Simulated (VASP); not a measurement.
# Ni3F4 (Fd-3m) in VASP: single point with PBE

Aim: the single point of Ni3F4 with PBE.

Program: VASP 6.6.1. These are calculated values, not measurements. Logs are shortened: lines on timing, memory, paths and dates and some standing lists are left out, and cuts for length are marked.

### Step 1. The cell of the first run

Symmetry: Fd-3m, No. 227, cubic system. Conventional cell: a = 8.656 Å, b = 8.656 Å, c = 8.656 Å, α = 90.00°, β = 90.00°, γ = 90.00°. Ni (site symmetry -43m) has 4 F at 2.07 Å within 2.7 Å. Within 2.7 Å of Ni (site symmetry -3m) lie 6 F at 2.06 Å. F (site symmetry 3m) has 4 Ni at 2.06 to 2.07 Å and 3 F at 2.75 Å within 2.8 Å.

### Step 2. Single point, PBE, collinear spin, ferromagnetic start

Contents of INCAR:

```
SYSTEM = Ni3F4
PREC = Accurate
ENCUT = 520
EDIFF = 1E-6
ISMEAR = -1
SIGMA = 0.1
LREAL = .False.
LASPH = .True.
NELM = 150
ALGO = Normal
ISIF = 2
LWAVE = .False.
LCHARG = .False.
ISPIN = 2
MAGMOM = 2 2 2 2 2 2 0 0 0 0 0 0 0 0
LORBIT = 11
LMAXMIX = 4
GGA = PE
NBANDS = 75
```

Contents of KPOINTS:

```
regular mesh
0
Gamma
  5 5 5
  0 0 0
```

Contents of POSCAR:

```
Ni3F4
1.0
    0.0000000000      4.3281360000      4.3281360000
    4.3281360000      0.0000000000      4.3281360000
    4.3281360000      4.3281360000      0.0000000000
Ni F
6 8
Direct
    0.1250000000      0.1250000000      0.1250000000
    0.8750000000      0.8750000000      0.8750000000
    0.5000000000      0.5000000000      0.5000000000
    0.0000000000      0.5000000000      0.5000000000
    0.5000000000      0.5000000000      0.0000000000
    0.5000000000      0.0000000000      0.5000000000
    0.2628000000      0.2628000000      0.2628000000
    0.2884000000      0.7372000000      0.7372000000
    0.2628000000      0.2628000000      0.7116000000
    0.7372000000      0.2884000000      0.7372000000
    0.7116000000      0.2628000000      0.2628000000
    0.7372000000      0.7372000000      0.7372000000
    0.2628000000      0.7116000000      0.2628000000
    0.7372000000      0.7372000000      0.2884000000
```

Potentials or basis: VASP PAW PBE potentials, release 64 (Ni, F).

Launch:

```bash
$ cat potpaw_PBE.64/Ni/POTCAR potpaw_PBE.64/F/POTCAR > POTCAR
$ mpirun -np 1 vasp_std > vasp.out
```

OUTCAR:

```text
SYSTEM = Ni3F4
   PREC = Accurate
   ENCUT = 520
   EDIFF = 1E-6
   ISMEAR = -1
   LREAL = .False.
   LASPH = .True.
   NELM = 150
   ISIF = 2
   ISPIN = 2
   LORBIT = 11
   GGA = PE

 ion  position               nearest neighbor table
   1  0.125  0.125  0.125-   7 2.07   9 2.07  11 2.07  13 2.07
   2  0.875  0.875  0.875-  12 2.07  10 2.07   8 2.07  14 2.07
   3  0.500  0.500  0.500-   8 2.06   9 2.06  10 2.06  11 2.06  13 2.06  14 2.06   4 3.06   5 3.06
                             6 3.06   5 3.06   6 3.06   4 3.06
   4  0.000  0.500  0.500-   9 2.06  10 2.06  13 2.06  14 2.06   7 2.06  12 2.06   3 3.06   5 3.06
                             6 3.06   3 3.06   5 3.06   6 3.06
   5  0.500  0.500  0.000-   8 2.06  10 2.06  11 2.06  13 2.06  12 2.06   7 2.06   3 3.06   3 3.06
                             4 3.06   6 3.06   6 3.06   4 3.06
   6  0.500  0.000  0.500-   8 2.06   9 2.06  11 2.06  14 2.06  12 2.06   7 2.06   3 3.06   5 3.06
                             3 3.06   4 3.06   5 3.06   4 3.06
   7  0.263  0.263  0.263-   4 2.06   5 2.06   6 2.06   1 2.07
   8  0.288  0.737  0.737-   5 2.06   6 2.06   3 2.06   2 2.07
   9  0.263  0.263  0.712-   4 2.06   6 2.06   3 2.06   1 2.07
  10  0.737  0.288  0.737-   4 2.06   5 2.06   3 2.06   2 2.07
  11  0.712  0.263  0.263-   5 2.06   6 2.06   3 2.06   1 2.07
  12  0.737  0.737  0.737-   4 2.06   5 2.06   6 2.06   2 2.07
  13  0.263  0.712  0.263-   4 2.06   5 2.06   3 2.06   1 2.07
  14  0.737  0.737  0.288-   4 2.06   6 2.06   3 2.06   2 2.07

  LATTYP: Found a face centered cubic cell.
 ALAT       =     8.6562720000

  Lattice vectors:

 A1 = (   0.0000000000,   4.3281360000,   4.3281360000)
 A2 = (   4.3281360000,   0.0000000000,   4.3281360000)
 A3 = (   4.3281360000,   4.3281360000,   0.0000000000)

Analysis of symmetry for initial positions (statically):
=====================================================================
 Subroutine PRICEL returns:
 Original cell was already a primitive cell.

 Routine SETGRP: Setting up the symmetry group for a
 face centered cubic supercell.

 Subroutine GETGRP returns: Found 48 space group operations
 (whereof 12 operations were pure point group operations)
 out of a pool of 48 trial point group operations.

The static configuration has the point symmetry D_3d.
 The point group associated with its full space group is O_h .

Analysis of symmetry for dynamics (positions and initial velocities):
=====================================================================
 Subroutine PRICEL returns:
 Original cell was already a primitive cell.

 Routine SETGRP: Setting up the symmetry group for a
 face centered cubic supercell.

 Subroutine GETGRP returns: Found 48 space group operations
 (whereof 12 operations were pure point group operations)
 out of a pool of 48 trial point group operations.

The dynamic configuration has the point symmetry D_3d.
 The point group associated with its full space group is O_h .

Analysis of structural, dynamic, and magnetic symmetry:
=====================================================================
 Subroutine PRICEL returns:
 Original cell was already a primitive cell.

 Routine SETGRP: Setting up the symmetry group for a
 face centered cubic supercell.

 Subroutine GETGRP returns: Found 48 space group operations
 (whereof 12 operations were pure point group operations)
 out of a pool of 48 trial point group operations.

The overall configuration has the point symmetry D_3d.
 The point group associated with its full space group is O_h .

 Subroutine INISYM returns: Found 48 space group operations
 (whereof 12 operations are pure point group operations),
 and found     1 'primitive' translations

----------------------------------------------------------------------------------------

                                     Primitive cell

  volume of cell :     162.1559

  direct lattice vectors                    reciprocal lattice vectors
     0.000000000  4.328136000  4.328136000    -0.115523172  0.115523172  0.115523172
     4.328136000  0.000000000  4.328136000     0.115523172 -0.115523172  0.115523172
     4.328136000  4.328136000  0.000000000     0.115523172  0.115523172 -0.115523172

  length of vectors
[... 97 lines left out ...]
   ISIF   =      2    stress and relaxation
   ISYM   =      2    0-nonsym 1-usesym 2-fastsym
   POTIM  = 0.5000    time-step for ionic-motion
   TEBEG  =    0.0;   TEEND  =   0.0 temperature during run
   PSTRESS=    0.0 pullay stress
   NELECT =     116.0000    total number of electrons
   NUPDOWN=      -1.0000    fix difference up-down
   EMIN   =  10.00;   EMAX   =-10.00  energy-range for DOS
   EFERMI =   0.00;   METHOD = LEGACY
   ISMEAR =    -1;   SIGMA  =   0.10  broadening in eV -4-tet -1-fermi 0-gaus
   EFERMI_NEDOS =   21; number of points for ismear=-14 and -15
   IALGO  =     38    algorithm
   IMIX   =      4    mixing-type and parameters
     AMIX     =   0.40;   BMIX     =  1.00
     AMIX_MAG =   1.60;   BMIX_MAG =  1.00
  volume/ion in A,a.u.               =      11.58        78.16
  Fermi-wavevector in a.u.,A,eV,Ry     =   1.464142  2.766828 29.166978  2.143712
  Thomas-Fermi vector in A             =   2.580153
   LORBIT       =     11    0 simple, 1 ext, 2 COOP (PROOUT), +10 PAW based schemes
   GGA     = PE    functional components
   LHFCALC =     F    Hartree Fock is set to
   AEXX    =    0.0000 exact exchange contribution
   IVDW    =     0    specifies the selected vdW correction
   LEPSILON=     F    determine dielectric tensor
   LRPA    =     F    only Hartree local field effects (RPA)
 spin polarized calculation
  energy-cutoff  :      520.00
  volume of cell :      162.16
 maximum number of plane-waves:      4392
 NGX is ok and might be reduce to    48

 number of electron     116.0000000 magnetization      12.0000000

 number of electron     115.9999944 magnetization       8.2751809

 Free energy of the ion-electron system (eV)
  ---------------------------------------------------
  ext. energy  EPLUGINS =         0.00000000
  ---------------------------------------------------
  free energy    TOTEN  =       -61.41491578 eV

  energy without entropy =      -61.02044131  energy(sigma->0) =      -61.21767855

 E-fermi :   5.4944     XC(G=0): -10.6644

 val. band max:        5.4900939825   @ k =   0.2000   0.2000   0.0000
 cond. band min:       5.5141992557   @ k =   0.2000   0.0000   0.0000
 fundamental gap:      0.0241052732
 Fermi energy:         5.4943945186

 spin component 1

 k-point     1 :       0.0000    0.0000    0.0000
  band No.  band energies     occupation
      1     -20.7870      1.00000
      2     -20.3709      1.00000
      3     -20.2327      1.00000
      4     -20.2327      1.00000
      5     -20.2327      1.00000
      6     -20.2086      1.00000
[... 719 lines left out ...]
     69      11.4141      0.00000
     70      12.2541      0.00000
 Fermi energy:         5.4943945186

 spin component 2

 k-point     1 :       0.0000    0.0000    0.0000
  band No.  band energies     occupation
      1     -20.6214      1.00000
      2     -20.2010      1.00000
      3     -20.0617      1.00000
      4     -20.0617      1.00000
      5     -20.0617      1.00000
      6     -20.0315      1.00000
[... 719 lines left out ...]
     69      11.6259      0.00000
     70      12.5041      0.00000
 [bands above 70 left out]

------------------------ aborting loop because EDIFF is reached ----------------------------------------

  FORCE on cell =-STRESS in cart. coord.  units (eV):
  Direction    XX          YY          ZZ          XY          YZ          ZX
  --------------------------------------------------------------------------------------
  -------------------------------------------------------------------------------------
  Total        9.5937693      9.5937693      9.5937693      0.0000000      0.0000000     -0.0000000
  in kB       94.7910127     94.7910127     94.7910127      0.0000000      0.0000000     -0.0000000
  external PRESSURE =      94.7910127 kB  Pullay stress =       0.0000000 kB

 VOLUME and BASIS-vectors are now :
 -----------------------------------------------------------------------------
  energy-cutoff  :      520.00
  volume of cell :      162.16
      direct lattice vectors                 reciprocal lattice vectors
     0.000000000  4.328136000  4.328136000    -0.115523172  0.115523172  0.115523172
     4.328136000  0.000000000  4.328136000     0.115523172 -0.115523172  0.115523172
     4.328136000  4.328136000  0.000000000     0.115523172  0.115523172 -0.115523172

 POSITION                                       TOTAL-FORCE (eV/Angst)
 -----------------------------------------------------------------------------------
      1.08203      1.08203      1.08203         0.000000     -0.000000      0.000000
      7.57424      7.57424      7.57424         0.000000      0.000000      0.000000
      4.32814      4.32814      4.32814         0.000000      0.000000      0.000000
      4.32814      2.16407      2.16407         0.000000      0.000000      0.000000
      2.16407      2.16407      4.32814         0.000000      0.000000      0.000000
      2.16407      4.32814      2.16407         0.000000      0.000000      0.000000
      2.27487      2.27487      2.27487        -0.262948     -0.262948     -0.262948
      6.38140      4.43894      4.43894         0.262948     -0.262948     -0.262948
      4.21734      4.21734      2.27487         0.262948      0.262948     -0.262948
      4.43894      6.38140      4.43894        -0.262948      0.262948     -0.262948
      2.27487      4.21734      4.21734        -0.262948      0.262948      0.262948
      6.38140      6.38140      6.38140         0.262948      0.262948      0.262948
      4.21734      2.27487      4.21734         0.262948     -0.262948      0.262948
      4.43894      4.43894      6.38140        -0.262948     -0.262948      0.262948
 -----------------------------------------------------------------------------------
    total drift:                               -0.000000     -0.000000      0.000000

  FREE ENERGIE OF THE ION-ELECTRON SYSTEM (eV)
  ---------------------------------------------------
  free  energy   TOTEN  =       -61.4149157849 eV

  energy  without entropy=      -61.0204413132  energy(sigma->0) =      -61.21767855

 total charge

# of ion       s       p       d       tot
------------------------------------------
    1        0.226   0.222   8.459   8.907
    2        0.226   0.222   8.459   8.907
    3        0.262   0.305   8.378   8.944
    4        0.262   0.305   8.378   8.944
    5        0.262   0.305   8.378   8.944
    6        0.262   0.305   8.378   8.944
    7        1.742   4.336   0.000   6.078
    8        1.742   4.336   0.000   6.078
    9        1.742   4.336   0.000   6.078
   10        1.742   4.336   0.000   6.078
   11        1.742   4.336   0.000   6.078
   12        1.742   4.336   0.000   6.078
   13        1.742   4.336   0.000   6.078
   14        1.742   4.336   0.000   6.078
--------------------------------------------------
tot         15.438  36.349  50.428 102.215

 magnetization (x)

# of ion       s       p       d       tot
------------------------------------------
    1       -0.006   0.004   1.082   1.079
    2       -0.006   0.004   1.082   1.079
    3        0.003   0.002   1.353   1.357
    4        0.003   0.002   1.353   1.357
    5        0.003   0.002   1.353   1.357
    6        0.003   0.002   1.353   1.357
    7        0.003   0.085   0.000   0.089
    8        0.003   0.085   0.000   0.089
    9        0.003   0.085   0.000   0.089
   10        0.003   0.085   0.000   0.089
   11        0.003   0.085   0.000   0.089
   12        0.003   0.085   0.000   0.089
   13        0.003   0.085   0.000   0.089
   14        0.003   0.085   0.000   0.089
--------------------------------------------------
tot          0.026   0.695   7.574   8.295
```

Wall time 4.1 min (1 thread of Intel Xeon 6975P-C (Granite Rapids), shared host); peak memory 0.48 GiB.

What came out:

```
Free energy                                           : -61.4149 eV
Pressure                                              : 9.5 GPa
Largest force                                         : 0.455 eV/Å
Net moment                                            : 8.28 μB per cell
Site moments                                          : Ni +1.08, +1.36 (each value once); F +0.09 μB
Valence electrons inside the program's atomic spheres : Ni 8.91, 8.94 (each value once); F 6.08
```

Forces in eV/Å, atoms in the order of the input:
```
Ni   0.000  0.000  0.000
Ni   0.000  0.000  0.000
Ni   0.000  0.000  0.000
Ni   0.000  0.000  0.000
Ni   0.000  0.000  0.000
Ni   0.000  0.000  0.000
F   -0.263 -0.263 -0.263
F    0.263 -0.263 -0.263
F    0.263  0.263 -0.263
F   -0.263  0.263 -0.263
F   -0.263  0.263  0.263
F    0.263  0.263  0.263
F    0.263 -0.263  0.263
F   -0.263 -0.263  0.263
```

Caveat: the cell stands under pressure; semilocal functionals often make such compounds metallic where correlation or magnetic order opens a gap, which also shifts bond lengths. With open d or f shells a metallic result of PBE can be an artefact of self-interaction; +U or a hybrid may open a gap.
